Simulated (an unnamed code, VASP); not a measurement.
## Two plane-wave programs on Ca

INCAR

```
SYSTEM = Ca
PREC = Accurate
ENCUT = 600
EDIFF = 1E-7
ISMEAR = 0
SIGMA = 0.1
LREAL = .False.
LASPH = .True.
NELM = 100
ALGO = Fast
ISIF = 3
LWAVE = .False.
LCHARG = .False.
GGA = PE
IBRION = 2
NSW = 100
EDIFFG = -0.005
```

KPOINTS

```
regular mesh
0
Gamma
  12 12 8
  0 0 0
```

File POSCAR:

```
Ca
1.0
    3.9800000000      0.0000000000      0.0000000000
   -1.9900000000      3.4467811071      0.0000000000
    0.0000000000      0.0000000000      6.5200000000
Ca
2
Direct
    0.3333333333      0.6666666667      0.2500000000
    0.6666666667      0.3333333333      0.7500000000
```

Input for the unnamed code:

```yaml
crystal:
  lattice:
    - [3.98, 0.0, 0.0]
    - [-1.99, 3.4467811071, 0.0]
    - [0.0, 0.0, 6.52]
  atoms:
    - { symbol: Ca, position: [0.3333333333, 0.6666666667, 0.25] }
    - { symbol: Ca, position: [0.6666666667, 0.3333333333, 0.75] }
basis:
  ecutwfc: 420
kpoints:
  mp_grid: { grid: [12, 12, 8] }
hamiltonian:
  xc: pbe
scf:
  occupations: { method: gaussian, width: 0.1 }
output:
  forces: true
  stress: true
  eigenvalues: true
  write_density: true
  write_potential: true
  elf: true
  volumetric_format: npy
relax:
  adjacent_minimum: "off"
  f_tol: 0.005
  max_steps: 80
  cell: { stress_tol: 0.05 }
```

Alike in both runs: task relaxation of cell and atoms; functional PBE; k mesh 12 × 12 × 8; occupations gaussian, width 0.1 eV; no spin polarisation.

|  | VASP | unnamed code |
| --- | --- | --- |
| version | VASP 6.6.1 | unnamed code |
| potentials or method | VASP PAW PBE potentials, release 64 (Ca_sv) | scalar-relativistic, plane waves, PAW |
| plane-wave cutoff (eV) | 600 | 420 |
| valence electrons in the cell | 20 | 20 |

The unnamed code gave:

```
gap on the k mesh at the Fermi level, each at its own relaxed structure (eV)  : none
relaxed volume (Å³/atom)                                                      : 42.38
relaxed length of the cell vector where the two differ most in proportion (Å) : 3.905
```

Q: What did VASP give for the same quantities?

A: gap on the k mesh at the Fermi level, each at its own relaxed structure (eV): none; relaxed volume (Å³/atom): 42.44; relaxed length of the cell vector where the two differ most in proportion (Å): 3.908.

A gap of «none» marks a metal or a gap that the smearing closes.

Run times:

- unnamed code: 29 s of wall time on 1 thread of an Arm Neoverse V2, started by `dft run input.yaml --threads 1 --pin off --max-ram 2560MiB --backend cpu --events-out ev --progress --plain --runs-dir out`.

Each run was timed once on a shared host, so it is rough. The unnamed code's time covers its whole relaxation, of 5 steps. The unnamed code was a development build. These times show the scale of the cost.
